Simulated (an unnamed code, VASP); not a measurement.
One calculation of Ca, two programs

```
CELL_PARAMETERS angstrom
3.95160 0.00000 0.00000
-1.97580 3.42218 0.00000
0.00000 0.00000 6.45293
ATOMIC_POSITIONS crystal
Ca 0.00000 0.00000 0.00000
Ca 0.33333 0.66667 0.50000
```

Alike in both runs: task relaxation of cell and atoms; functional PBEsol; k mesh 12 × 12 × 8; occupations gaussian, width 0.1 eV; no spin polarisation.

|  | VASP | unnamed code |
| --- | --- | --- |
| version | VASP 6.6.1 | unnamed code |
| potentials or method | VASP PAW PBE potentials, release 64 (Ca_sv) | scalar-relativistic, plane waves, PAW |
| plane-wave cutoff (eV) | 600 | 420 |
| valence electrons in the cell | 20 | 20 |

|  | VASP | unnamed code | unnamed code less VASP |
| --- | --- | --- | --- |
| gap on the k mesh at the Fermi level, each at its own relaxed structure (eV) | none | none | - |
| relaxed volume (Å³/atom) | 40.80 | 40.75 | -0.050 |
| relaxed length of the cell vector where the two differ most in proportion (Å) | 6.346 | 6.342 | -0.0045 |

VASP's potentials were made for PBE, not for PBEsol. A gap of «none» marks a metal or a gap that the smearing closes.

Run times:

|  | VASP | unnamed code |
| --- | --- | --- |
| wall time | not given | 7.7 s |
| run on | 1 core | 1 thread |
| processor | virtual AMD Turin | AMD EPYC 9R45 (Zen 5) |
| launch command | `mpirun -np 1 vasp_std > vasp.out` | `dft run input.yaml --threads 1 --pin off --max-ram 2560MiB --backend cpu --events-out ev --progress --plain --runs-dir out` |

Each time is that of a single run on a host shared with other jobs, which can slow it. The unnamed code's time covers its whole relaxation, of 5 steps. The unnamed code was a development build.
